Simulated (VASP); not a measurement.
A run of VASP 6.6.1:

Contents of INCAR:

```
SYSTEM = Ca2YAlC6N6
PREC = Accurate ; ENCUT = 520
EDIFF = 1E-6 ; ISMEAR = 0
SIGMA = 0.1 ; LREAL = Auto
LASPH = .TRUE. ; NELM = 80
ALGO = Normal ; ISIF = 2
LWAVE = .FALSE. ; LCHARG = .FALSE.
GGA = PE ; NBANDS = 58
```

Contents of KPOINTS:

```
regular mesh
0
G
  4 4 4
  0 0 0
```

POSCAR

```
Ca2YAlC6N6
1.0
    0.0000000000      5.6080300340      5.6080300340
    5.6080300340      0.0000000000      5.6080300340
    5.6080300340      5.6080300340      0.0000000000
Ca Y Al C N
2 1 1 6 6
Direct
    0.2500000000      0.2500000000      0.2500000000
    0.7500000000      0.7500000000      0.7500000000
    0.0000000000      0.0000000000      0.0000000000
    0.5000000000      0.5000000000      0.5000000000
    0.7779627809      0.2220372191      0.2220372191
    0.2220372191      0.7779627809      0.2220372191
    0.2220372191      0.2220372191      0.7779627809
    0.2220372191      0.7779627809      0.7779627809
    0.7779627809      0.2220372191      0.7779627809
    0.7779627809      0.7779627809      0.2220372191
    0.6729394262      0.3270605738      0.3270605738
    0.3270605738      0.6729394262      0.3270605738
    0.3270605738      0.3270605738      0.6729394262
    0.3270605738      0.6729394262      0.6729394262
    0.6729394262      0.3270605738      0.6729394262
    0.6729394262      0.6729394262      0.3270605738
```

Potentials or basis: VASP PAW PBE potentials, release 64 (Ca_sv, Y_sv, Al, C, N).

Launch:

```sh
$ cat potpaw_PBE.64/Ca_sv/POTCAR potpaw_PBE.64/Y_sv/POTCAR potpaw_PBE.64/Al/POTCAR potpaw_PBE.64/C/POTCAR potpaw_PBE.64/N/POTCAR > POTCAR
$ mpirun -np 1 vasp_std > vasp.out
```

Hardware: 1 thread of Intel(R) Xeon(R) Platinum 8488C (Sapphire Rapids) (shared host).

Problem. How long does it take, and how much memory?

Solution. Run time: 5.9 min on 1 thread of Intel(R) Xeon(R) Platinum 8488C (Sapphire Rapids), on a shared host, peak memory 0.56 GiB. Counts: scf iterations 16, k points 8.
